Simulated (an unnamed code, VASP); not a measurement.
FePb in VASP and in the unnamed code

The input INCAR:

```
SYSTEM = FePb
  ALGO = Normal
  EDIFF = 1E-6
  EDIFFG = -0.04
  ENCUT = 600
  GGA = PE
  IBRION = 2
  ISIF = 3
  ISMEAR = 0
  ISPIN = 2
  LASPH = .True.
  LCHARG = .False.
  LMAXMIX = 4
  LORBIT = 11
  LREAL = .False.
  LWAVE = .False.
  MAGMOM = 2.62 0
  NELM = 150
  NSW = 90
  PREC = Accurate
  SIGMA = 0.1
```

The input KPOINTS:

```
k-points
0
Gamma
  6 6 6
  0 0 0
```

The input POSCAR:

```
FePb
1.0
    0.0000000000      2.8565206703      2.8565206703
    2.8565206703      0.0000000000      2.8565206703
    2.8565206703      2.8565206703      0.0000000000
Fe Pb
1 1
Direct
    0.0000000000      0.0000000000      0.0000000000
    0.7500000000      0.7500000000      0.7500000000
```

Input for the unnamed code:

```yaml
crystal:
  lattice:
    - [0.0, 2.8565206703, 2.8565206703]
    - [2.8565206703, 0.0, 2.8565206703]
    - [2.8565206703, 2.8565206703, 0.0]
  atoms:
    - { symbol: Fe, position: [0.0, 0.0, 0.0], spin: 2.62 }
    - { symbol: Pb, position: [0.75, 0.75, 0.75] }
basis:
  ecutwfc: 420
kpoints:
  mp_grid: { grid: [6, 6, 6] }
hamiltonian:
  xc: pbe
scf:
  occupations: { method: gaussian, width: 0.1 }
  lower_state_search: "off"
output:
  forces: true
  stress: true
  eigenvalues: true
  populations: true
magnetization:
  spin_polarized: true
relax:
  adjacent_minimum: "off"
  f_tol: 0.04
  max_steps: 70
  cell: { stress_tol: 0.4 }
```

Alike in both runs: task relaxation of cell and atoms; functional PBE; k mesh 6 × 6 × 6; occupations gaussian, width 0.1 eV; collinear spin.

|  | VASP | unnamed code |
| --- | --- | --- |
| version | VASP 6.6.1 | unnamed code |
| potentials or method | VASP PAW PBE potentials, release 64 (Fe, Pb_d), cutoff 600 eV | scalar-relativistic, plane waves, PAW |
| valence electrons in the cell | 22 | 30 |

|  | VASP | unnamed code | unnamed code less VASP |
| --- | --- | --- | --- |
| gap on the k mesh at the Fermi level, each at its own relaxed structure (eV) | none | none | - |
| net moment per atom (μB) | 1.41 | 1.41 | +0.002 |
| size of the moment on the site where the two differ most (μB) | 0.13 | 0.07 | -0.060 |
| relaxed volume (Å³/atom) | 29.39 | 29.31 | -0.085 |
| relaxed cell length with the largest relative difference (Å) | 4.364 | 4.360 | -0.0042 |

Site moments also hang on the region over which each program counts them. A gap of «none» marks a metal or a gap that the smearing closes. VASP's potentials hold 22 valence electrons a cell and the unnamed code's 30, so a difference there can come from the potentials and not from the codes.

Spin-orbit coupling is off throughout. Noted on VASP's run: the volume moved by over 15 %.

Cost of the runs:

|  | VASP | unnamed code |
| --- | --- | --- |
| wall time | not given | 30 s |
| run on | 1 core | 1 thread |
| processor | AMD EPYC 7R13 | Arm Neoverse V2 |
| launch command | `mpirun -np 1 vasp_std > vasp.out` | `dft run input.yaml --threads 1 --pin off --max-ram 2560MiB --backend cpu --events-out ev --progress --plain --runs-dir out` |

Each time is that of a single run on a shared host, so it is rough. The unnamed code's time covers its whole relaxation, of 7 steps. The unnamed code was a development build. These times show the scale of the cost.
